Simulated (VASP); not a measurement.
**Sb: single point with LDA**

System: Sb, a slab with vacuum.

```
CELL_PARAMETERS angstrom
4.03797 0.00000 0.00000
-2.01898 3.49698 0.00000
0.00000 0.00000 23.05000
ATOMIC_POSITIONS crystal
Sb 0.00000 0.00000 0.61010
Sb 0.66667 0.33333 0.68015
```

- Program: VASP 6.6.1
- Task: single point
- Functional: LDA
- Potentials or basis: VASP PAW LDA potentials, release 64 (Sb)
- Cutoff: 400 eV
- k mesh: 12 × 12 × 1
- Occupations: gaussian, width 0.04 eV
- Spin: no spin polarisation

| Property | Result |
| --- | --- |
| Largest force | 0.136 eV/Å |
| Band gap on the k mesh | 1.20 eV (least direct gap 1.63 eV) |

Forces in eV/Å, atoms in the order of the input:
```
Sb   0.000  0.000 -0.136
Sb   0.000  0.000  0.136
```

Levels at points of the mesh, in eV from the valence-band top:
| k point | band 1 | band 2 | band 3 | band 4 | band 5 | band 6 | band 7 | band 8 | band 9 | band 10 |
| --- | --- | --- | --- | --- | --- | --- | --- | --- | --- | --- |
| (0.00, 0.00, 0.00) | -11.69 | -6.37 | -0.68 | 0.00 | 0.00 | 1.63 | 2.87 | 2.87 | 4.43 | 4.78 |
| (0.50, 0.00, 0.00) | -9.62 | -7.96 | -3.08 | -1.67 | -1.55 | 1.56 | 2.42 | 3.67 | 5.01 | 6.94 |

Wall time 91 s on 1 thread of Intel(R) Xeon(R) Processor (Emerald Rapids), with other jobs on the host, peak memory 0.26 GiB.

Caveat: spin-orbit coupling is left out, which moves the levels of the heavy elements.
